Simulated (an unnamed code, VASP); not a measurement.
One calculation of MoS2, two programs

```
CELL_PARAMETERS angstrom
3.22746 0.00000 0.00000
-1.61373 2.79507 0.00000
0.00000 0.00000 6.31247
ATOMIC_POSITIONS crystal
Mo 0.00000 0.00000 0.50000
S 0.66667 0.33333 0.74468
S 0.33333 0.66667 0.25532
```

Alike in both runs: functional LDA; k mesh 9 × 9 × 4; occupations fermi-dirac, width 0.05 eV; no spin polarisation.

|  | VASP | unnamed code |
| --- | --- | --- |
| version | VASP 6.6.1 | unnamed code |
| potentials or method | VASP PAW LDA potentials, release 64 (Mo_sv, S) | unnamed-code PAW |
| plane-wave cutoff (eV) | 520 | 420 |
| valence electrons in the cell | 26 | 26 |
| task | single point | band structure |

|  | VASP | unnamed code | unnamed code less VASP |
| --- | --- | --- | --- |
| gap on the k mesh at the Fermi level (eV) | none | none | - |
| pressure (GPa) | -5.9 | -6.0 | -0.12 |
| traceless stress, the component that is largest in VASP (GPa) | 2.20 | 2.18 | -0.023 |
| rms of the force components (eV/Å) | 0.063 | 0.073 | +0.0105 |

LDA's correlation is that of Perdew and Zunger in VASP and of Perdew and Wang (1992) in the unnamed code. Atom by atom the forces differ by 0.010 eV/Å (rms over components). A gap of «none» marks a metal or a gap that the smearing closes.

Cost of the runs:

|  | VASP | unnamed code |
| --- | --- | --- |
| wall time | not given | 1.9 s |
| run on | 1 core | 2 threads |
| processor | Intel Xeon 6975P-C (Granite Rapids) | Intel Xeon 6975P-C (Granite Rapids) |
| launch command | `mpirun -np 1 vasp_std > vasp.out` | `dft run input.yaml --threads 2 --pin off --max-ram 5632MiB --backend cpu --events-out ev --progress --plain --runs-dir out` |

Each time is that of a single run on a host shared with other jobs, which can slow it. A time includes anything else that the run computed. The unnamed code was a development build. These times show the scale of the cost.
